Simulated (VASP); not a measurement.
# SnSe in VASP: single point with LDA

Aim: the single point of SnSe with LDA.

Program: VASP 6.6.1. These are calculated values, not measurements. Logs are shortened: lines on timing, memory, paths and dates and some standing lists are left out, and cuts for length are marked.

**1. The cell of the first run**

The cell holds a slab with vacuum, 4 atoms: a = 4.414 Å, b = 4.414 Å, c = 11.320 Å, α = 90.00°, β = 90.00°, γ = 90.00°.

**2. Single point, LDA (strain +0.030 along x and y, +0.030 along z)**

Input file INCAR:

```
SYSTEM = SnSe
ALGO     = Normal         ! electronic algorithm
EDIFF    = 1E-6           ! SCF threshold, eV
ENCUT    = 520            ! plane-wave cutoff, eV
GGA      = CA             ! functional
ISIF     = 2              ! what is computed and relaxed
ISMEAR   = 0              ! smearing method
LASPH    = .TRUE.         ! aspherical terms in the spheres
LCHARG   = .FALSE.        ! write CHGCAR
LREAL    = .FALSE.        ! projectors in reciprocal space
LWAVE    = .FALSE.        ! write WAVECAR
NBANDS   = 28             ! bands
NELM     = 60             ! most SCF steps
PREC     = Accurate       ! precision mode
SIGMA    = 0.05           ! smearing width, eV
```

Input file KPOINTS:

```
k-points
0
G
  6 6 4
  0 0 0
```

Input file POSCAR:

```
SnSe
1.0
    4.4138872417      0.0000000000      0.0000000000
    0.0000000000      4.4138872417      0.0000000000
    0.0000000000      0.0000000000     11.3204128939
Sn Se
2 2
Direct
    0.5000000000      0.0000000000      0.3722291100
    0.0000000000      0.5000000000      0.6277708900
    0.5000000000      0.0000000000      0.6160394900
    0.0000000000      0.5000000000      0.3839605100
```

Potentials or basis: VASP PAW LDA potentials, release 64 (Sn_d, Se).

The run is started by

```sh
> cat potpaw_LDA.64/Sn_d/POTCAR potpaw_LDA.64/Se/POTCAR > POTCAR
> mpirun -np 1 vasp_std > vasp.out
```

OUTCAR:

```text
SYSTEM = SnSe
   EDIFF = 1E-6
   ENCUT = 520
   GGA = CA
   ISIF = 2
   ISMEAR = 0
   LASPH = .TRUE.
   LREAL = .FALSE.
   NELM = 60
   PREC = Accurate

 ion  position               nearest neighbor table
   1  0.500  0.000  0.372-   3 2.76   4 3.12   4 3.12   4 3.12   4 3.12
   2  0.000  0.500  0.628-   4 2.76   3 3.12   3 3.12   3 3.12   3 3.12
   3  0.500  0.000  0.616-   1 2.76   2 3.12   2 3.12   2 3.12   2 3.12
   4  0.000  0.500  0.384-   2 2.76   1 3.12   1 3.12   1 3.12   1 3.12

  LATTYP: Found a simple tetragonal cell.
 ALAT       =     4.4138872417
 C/A-ratio  =     2.5647263453

  Lattice vectors:

 A1 = (   4.4138872417,   0.0000000000,   0.0000000000)
 A2 = (   0.0000000000,   4.4138872417,   0.0000000000)
 A3 = (   0.0000000000,   0.0000000000,  11.3204128939)

Analysis of symmetry for initial positions (statically):
=====================================================================
 Subroutine PRICEL returns:
 Original cell was already a primitive cell.

 Routine SETGRP: Setting up the symmetry group for a
 simple tetragonal supercell.

 Subroutine GETGRP returns: Found 16 space group operations
 (whereof  8 operations were pure point group operations)
 out of a pool of 16 trial point group operations.

The static configuration has the point symmetry D_2d.
 The point group associated with its full space group is D_4h.

Analysis of symmetry for dynamics (positions and initial velocities):
=====================================================================
 Subroutine PRICEL returns:
 Original cell was already a primitive cell.

 Routine SETGRP: Setting up the symmetry group for a
 simple tetragonal supercell.

 Subroutine GETGRP returns: Found 16 space group operations
 (whereof  8 operations were pure point group operations)
 out of a pool of 16 trial point group operations.

The dynamic configuration has the point symmetry D_2d.
 The point group associated with its full space group is D_4h.

 Subroutine INISYM returns: Found 16 space group operations
 (whereof  8 operations are pure point group operations),
 and found     1 'primitive' translations

----------------------------------------------------------------------------------------

                                     Primitive cell

  volume of cell :     220.5488

  direct lattice vectors                    reciprocal lattice vectors
     4.413887242  0.000000000  0.000000000     0.226557668  0.000000000  0.000000000
     0.000000000  4.413887242  0.000000000     0.000000000  0.226557668  0.000000000
     0.000000000  0.000000000 11.320412894     0.000000000  0.000000000  0.088336001

  length of vectors
     4.413887242  4.413887242 11.320412894     0.226557668  0.226557668  0.088336001

  position of ions in fractional coordinates (direct lattice)
     0.500000000  0.000000000  0.372229110
     0.000000000  0.500000000  0.627770890
     0.500000000  0.000000000  0.616039490
     0.000000000  0.500000000  0.383960510

  ion indices of the primitive-cell ions
   primitive index   ion index
                 1           1
                 2           2
                 3           3
                 4           4

----------------------------------------------------------------------------------------

 KPOINTS: k-points

Automatic generation of k-mesh.
 Grid dimensions read from file:
 generate k-points for:    6    6    4

 Generating k-lattice:

  Cartesian coordinates                     Fractional coordinates (reciprocal lattice)
     0.037759611  0.000000000  0.000000000     0.166666667  0.000000000  0.000000000
     0.000000000  0.037759611  0.000000000     0.000000000  0.166666667  0.000000000
     0.000000000  0.000000000  0.022084000     0.000000000  0.000000000  0.250000000

  Length of vectors
     0.037759611  0.037759611  0.022084000

  Shift w.r.t. Gamma in fractional coordinates (k-lattice)
     0.000000000  0.000000000  0.000000000

 Subroutine IBZKPT returns following result:
 ===========================================

 Found     30 irreducible k-points:

 Following reciprocal coordinates:
            Coordinates               Weight
  0.000000  0.000000  0.000000      1.000000
  0.166667  0.000000  0.000000      4.000000
  0.333333  0.000000  0.000000      4.000000
  0.500000  0.000000  0.000000      2.000000
  0.166667  0.166667  0.000000      4.000000
  0.333333  0.166667  0.000000      8.000000
[... 16 lines left out ...]
  0.333333  0.000000  0.500000      4.000000
  0.500000  0.000000  0.500000      2.000000
 [... further k-points ...]
   k-points           NKPTS =     30   k-points in BZ     NKDIM =     30   number of bands    NBANDS=     28
   number of dos      NEDOS =    301   number of ions     NIONS =      4
   total plane-waves  NPLWV = 108864
   dimension x,y,z NGX =    36 NGY =   36 NGZ =   84
   dimension x,y,z NGXF=    72 NGYF=   72 NGZF=  168
   ions per type =               2   2
   NGX,Y,Z   is equivalent  to a cutoff of  13.56, 13.56, 12.34 a.u.
   NGXF,Y,Z  is equivalent  to a cutoff of  27.12, 27.12, 24.67 a.u.
 SYSTEM =  SnSe
   PREC   = accura    normal or accurate (medium, high low for compatibility)
   ISTART =      0    job   : 0-new  1-cont  2-samecut
   ICHARG =      2    charge: 1-file 2-atom 10-const
   ISPIN  =      1    spin polarized calculation?
   LNONCOLLINEAR =      F non collinear calculations
   LSORBIT =      F    spin-orbit coupling
   LASPH  =      T    aspherical Exc in radial PAW
   ENCUT  =  520.0 eV  38.22 Ry    6.18 a.u.   8.21  8.21 21.05*2*pi/ulx,y,z
   NELM   =     60;   NELMIN=  2; NELMDL= -5     # of ELM steps
   EDIFF  = 0.1E-05   stopping-criterion for ELM
   LREAL  =      F    real-space projection
   EDIFFG = 0.1E-04   stopping-criterion for IOM
   NSW    =      0    number of steps for IOM
   IBRION =     -1    ionic relax: 0-MD 1-quasi-New 2-CG
   NFREE  =      0    steps in history (QN), initial steepest desc. (CG)
   ISIF   =      2    stress and relaxation
   ISYM   =      2    0-nonsym 1-usesym 2-fastsym
   POTIM  = 0.5000    time-step for ionic-motion
   TEBEG  =    0.0;   TEEND  =   0.0 temperature during run
   PSTRESS=    0.0 pullay stress
   NELECT =      40.0000    total number of electrons
   NUPDOWN=      -1.0000    fix difference up-down
   EMIN   =  10.00;   EMAX   =-10.00  energy-range for DOS
   EFERMI =   0.00;   METHOD = LEGACY
   ISMEAR =     0;   SIGMA  =   0.05  broadening in eV -4-tet -1-fermi 0-gaus
   EFERMI_NEDOS =   21; number of points for ismear=-14 and -15
   IALGO  =     38    algorithm
   IMIX   =      4    mixing-type and parameters
     AMIX     =   0.40;   BMIX     =  1.00
     AMIX_MAG =   1.60;   BMIX_MAG =  1.00
  volume/ion in A,a.u.               =      55.14       372.08
  Fermi-wavevector in a.u.,A,eV,Ry     =   0.926673  1.751158 11.683638  0.858723
  Thomas-Fermi vector in A             =   2.052661
   LORBIT       =      0    0 simple, 1 ext, 2 COOP (PROOUT), +10 PAW based schemes
   GGA     = CA    functional components
   LHFCALC =     F    Hartree Fock is set to
   AEXX    =    0.0000 exact exchange contribution
   IVDW    =     0    specifies the selected vdW correction
   LEPSILON=     F    determine dielectric tensor
   LRPA    =     F    only Hartree local field effects (RPA)
 non-spin polarized calculation
 Gauss-broadening in eV      SIGMA  =   0.05
  energy-cutoff  :      520.00
  volume of cell :      220.55
 maximum number of plane-waves:      5976
 NGX is ok and might be reduce to    36

 number of electron      39.9999982 magnetization

 Free energy of the ion-electron system (eV)
  ---------------------------------------------------
  ext. energy  EPLUGINS =         0.00000000
  ---------------------------------------------------
  free energy    TOTEN  =       -18.16439846 eV

  energy without entropy =      -18.16439846  energy(sigma->0) =      -18.16439846

 E-fermi :  -0.0093     XC(G=0):  -5.9551

 val. band max:       -0.2337720189   @ k =   0.3333   0.0000   0.5000
 cond. band min:       1.2634204828   @ k =   0.5000   0.0000   0.5000
 fundamental gap:      1.4971925018
 Fermi energy:        -0.0092825688

 k-point     1 :       0.0000    0.0000    0.0000
  band No.  band energies     occupation
      1     -21.1282      2.00000
      2     -21.1245      2.00000
      3     -21.1219      2.00000
      4     -21.1171      2.00000
      5     -21.1034      2.00000
      6     -21.0867      2.00000
[... 20 lines left out ...]
     27       5.0923      0.00000
     28       5.0923      0.00000

 k-point     2 :       0.1667    0.0000    0.0000
  band No.  band energies     occupation
      1     -21.1264      2.00000
      2     -21.1232      2.00000
      3     -21.1228      2.00000
      4     -21.1188      2.00000
      5     -21.1013      2.00000
      6     -21.0865      2.00000
[... 20 lines left out ...]
     27       4.9376      0.00000
     28       5.0292      0.00000

 k-point     3 :       0.3333    0.0000    0.0000
  band No.  band energies     occupation
      1     -21.1245      2.00000
      2     -21.1228      2.00000
      3     -21.1222      2.00000
      4     -21.1209      2.00000
      5     -21.0960      2.00000
      6     -21.0874      2.00000
[... 20 lines left out ...]
     27       4.9424      0.00000
     28       6.3677      0.00000

 k-point     4 :       0.5000    0.0000    0.0000
  band No.  band energies     occupation
      1     -21.1245      2.00000
      2     -21.1245      2.00000
      3     -21.1205      2.00000
      4     -21.1205      2.00000
      5     -21.0907      2.00000
      6     -21.0907      2.00000
[... 20 lines left out ...]
     27       5.7077      0.00000
     28       5.7077      0.00000

 k-point     5 :       0.1667    0.1667    0.0000
  band No.  band energies     occupation
      1     -21.1245      2.00000
      2     -21.1241      2.00000
      3     -21.1217      2.00000
      4     -21.1208      2.00000
      5     -21.0989      2.00000
      6     -21.0876      2.00000
[... 20 lines left out ...]
     27       4.8371      0.00000
     28       6.0090      0.00000

 k-point     6 :       0.3333    0.1667    0.0000
  band No.  band energies     occupation
      1     -21.1264      2.00000
      2     -21.1248      2.00000
      3     -21.1208      2.00000
      4     -21.1192      2.00000
      5     -21.0939      2.00000
      6     -21.0875      2.00000
[... 463 lines left out ...]
      5     -21.1035      2.00000
      6     -21.0867      2.00000
[... 20 lines left out ...]
     27       5.0927      0.00000
     28       5.0927      0.00000

 k-point    22 :       0.1667    0.0000    0.5000
  band No.  band energies     occupation
      1     -21.1264      2.00000
      2     -21.1232      2.00000
      3     -21.1228      2.00000
      4     -21.1188      2.00000
      5     -21.1013      2.00000
      6     -21.0865      2.00000
[... 20 lines left out ...]
     27       5.0029      0.00000
     28       5.1425      0.00000

 k-point    23 :       0.3333    0.0000    0.5000
  band No.  band energies     occupation
      1     -21.1245      2.00000
      2     -21.1228      2.00000
      3     -21.1222      2.00000
      4     -21.1209      2.00000
      5     -21.0960      2.00000
      6     -21.0874      2.00000
[... 20 lines left out ...]
     27       5.5484      0.00000
     28       6.0901      0.00000

 k-point    24 :       0.5000    0.0000    0.5000
  band No.  band energies     occupation
      1     -21.1246      2.00000
      2     -21.1246      2.00000
      3     -21.1205      2.00000
      4     -21.1205      2.00000
      5     -21.0907      2.00000
      6     -21.0907      2.00000
[... 20 lines left out ...]
     27       6.1605      0.00000
     28       6.1605      0.00000

 [... further k-points ...]
[... 5 lines left out ...]
  --------------------------------------------------------------------------------------
  -------------------------------------------------------------------------------------
  Total       -4.7777930     -4.7777930     -3.2954378      0.0000000     -0.0000000      0.0000000
  in kB      -34.7082870    -34.7082870    -23.9397147      0.0000000     -0.0000000      0.0000000
  external PRESSURE =     -31.1187629 kB  Pullay stress =       0.0000000 kB

 VOLUME and BASIS-vectors are now :
 -----------------------------------------------------------------------------
  energy-cutoff  :      520.00
  volume of cell :      220.55
      direct lattice vectors                 reciprocal lattice vectors
     4.413887242  0.000000000  0.000000000     0.226557668  0.000000000  0.000000000
     0.000000000  4.413887242  0.000000000     0.000000000  0.226557668  0.000000000
     0.000000000  0.000000000 11.320412894     0.000000000  0.000000000  0.088336001

 POSITION                                       TOTAL-FORCE (eV/Angst)
 -----------------------------------------------------------------------------------
      2.20694      0.00000      4.21379        -0.000000      0.000000      0.735282
      0.00000      2.20694      7.10663         0.000000      0.000000     -0.735282
      2.20694      0.00000      6.97382         0.000000      0.000000     -0.435222
      0.00000      2.20694      4.34659        -0.000000      0.000000      0.435222
 -----------------------------------------------------------------------------------
    total drift:                                0.000000      0.000000      0.000000

  FREE ENERGIE OF THE ION-ELECTRON SYSTEM (eV)
  ---------------------------------------------------
  free  energy   TOTEN  =       -18.1643984579 eV

  energy  without entropy=      -18.1643984579  energy(sigma->0) =      -18.16439846
```

Run time: 2.9 min. Hardware: 1 thread of Intel Xeon 8481C, shared host; peak memory 0.36 GiB.

What came out:

```yaml
Free_energy: -18.1644 eV
Largest_force: 0.735 eV/Å
Band_gap_on_the_k_mesh: 1.50 eV (least direct gap 1.52 eV)
```

Forces in eV/Å, atoms in the order of the input:
```
Sn   0.000  0.000  0.735
Sn   0.000  0.000 -0.735
Se   0.000  0.000 -0.435
Se   0.000  0.000  0.435
```

Levels at points of the mesh, in eV from the valence-band top:
```csv
k point,band 16,band 17,band 18,band 19,band 20,band 21,band 22,band 23,band 24,band 25
"(0.00, 0.00, 0.00)",-2.47,-2.47,-1.28,-1.28,-0.13,1.79,3.99,4.18,4.20,4.20
"(0.50, 0.00, 0.00)",-1.82,-1.10,-1.10,-0.12,-0.12,1.50,1.50,2.15,2.15,3.15
"(0.50, 0.50, 0.00)",-4.05,-2.64,-2.64,-1.36,-1.36,3.60,3.60,4.72,4.72,4.96
"(0.00, 0.00, 0.50)",-2.47,-2.47,-1.28,-1.28,-0.13,1.69,4.18,4.20,4.20,4.56
"(0.50, 0.00, 0.50)",-1.82,-1.10,-1.10,-0.12,-0.12,1.50,1.50,2.15,2.15,3.10
"(0.50, 0.50, 0.50)",-4.05,-2.64,-2.64,-1.36,-1.36,3.57,3.57,4.71,4.71,5.02
```

Caveat: the cell differs from its parent crystal (strain +0.030 along x and y, +0.030 along z); there is no dipole correction, which matters where the two faces differ; spin-orbit coupling is left out, which moves the levels of the heavy elements.
